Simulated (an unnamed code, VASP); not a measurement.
**Two plane-wave programs on Ti3H**

```
Ti H
1.0
     4.60374    0.00000    0.00000
    -2.30187    3.98696    0.00000
     0.00000    0.00000   22.49682
Ti H
6 2
Direct
  0.66667 0.33333 0.17780
  0.33333 0.66667 0.21957
  0.00000 0.00000 0.26135
  0.66667 0.33333 0.29805
  0.33333 0.66667 0.33046
  0.00000 0.00000 0.37769
  0.41854 0.00000 0.51104
  0.58146 0.00000 0.51104
```

Alike in both runs: task single point; functional PBE; k mesh 6 × 6 × 1; occupations gaussian, width 0.1 eV; no spin polarisation.

```csv
,VASP,unnamed code
version,VASP 6.6.1,unnamed code
potentials or method,"VASP PAW PBE potentials, release 64 (Ti_sv, H)","scalar-relativistic, plane waves, PAW"
plane-wave cutoff (eV),520,420
valence electrons in the cell,74,74
```

|  | VASP | unnamed code | unnamed code less VASP |
| --- | --- | --- | --- |
| gap on the k mesh at the Fermi level (eV) | none | none | - |
| rms of the force components (eV/Å) | 0.158 | 0.158 | +0.0003 |

Atom by atom the forces differ by 0.010 eV/Å (rms over components). A gap of «none» marks a metal or a gap that the smearing closes. With one functional, cell and mesh, what is left measures potentials, basis and numerics.

Time and hardware:

|  | VASP | unnamed code |
| --- | --- | --- |
| wall time | not given | 37 s |
| run on | 1 core | 1 thread |
| processor | AMD EPYC 9R45 (Zen 5) | Arm Neoverse V1 |
| launch command | `mpirun -np 1 vasp_std > vasp.out` | `dft run input.yaml --threads 1 --pin off --max-ram 3072MiB --backend cpu --events-out ev --progress --plain --runs-dir out` |

Each time is that of a single run on a shared host, so it is rough. A time includes anything else that the run computed. The unnamed code was a development build.
